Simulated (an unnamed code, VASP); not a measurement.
# CuH2: VASP beside the unnamed code

```
Cu H
1.0
     3.35805    0.00000    0.00000
    -1.67903    2.90816    0.00000
     0.00000    0.00000    2.36193
Cu H
1 2
Direct
  0.00000 0.00000 0.00000
  0.33333 0.66667 0.50000
  0.66667 0.33333 0.50000
```

Alike in both runs: task relaxation of cell and atoms; functional PBE; k mesh 6 × 6 × 8; occupations gaussian, width 0.1 eV; no spin polarisation.

|  | VASP | unnamed code |
| --- | --- | --- |
| version | VASP 6.6.1 | unnamed code |
| potentials or method | VASP PAW PBE potentials, release 64 (Cu, H), cutoff 600 eV | scalar-relativistic, plane waves, PAW |
| valence electrons in the cell | 13 | 21 |

|  | VASP | unnamed code | unnamed code less VASP |
| --- | --- | --- | --- |
| gap on the k mesh at the Fermi level, each at its own relaxed structure (eV) | none | none | - |
| relaxed volume (Å³/atom) | 6.36 | 6.32 | -0.035 |
| relaxed cell length with the largest relative difference (Å) | 3.015 | 3.010 | -0.0059 |

A gap of «none» marks a metal or a gap that the smearing closes. VASP's potentials hold 13 valence electrons a cell and the unnamed code's 21, so a difference there can come from the potentials and not from the codes.

The k mesh is coarse, so the values compare programs but aren't converged. Noted on VASP's run: the volume moved by over 15 %.

Run times:

- unnamed code: 5.2 s of wall time on 1 thread of an Arm Neoverse V2, started by `dft run input.yaml --threads 1 --pin off --max-ram 2560MiB --backend cpu --events-out ev --progress --plain --runs-dir out`.

Each run was timed once on a host shared with other jobs, which can slow it. The unnamed code's time covers its whole relaxation, of 6 steps. The unnamed code was a development build. These times show the scale of the cost.
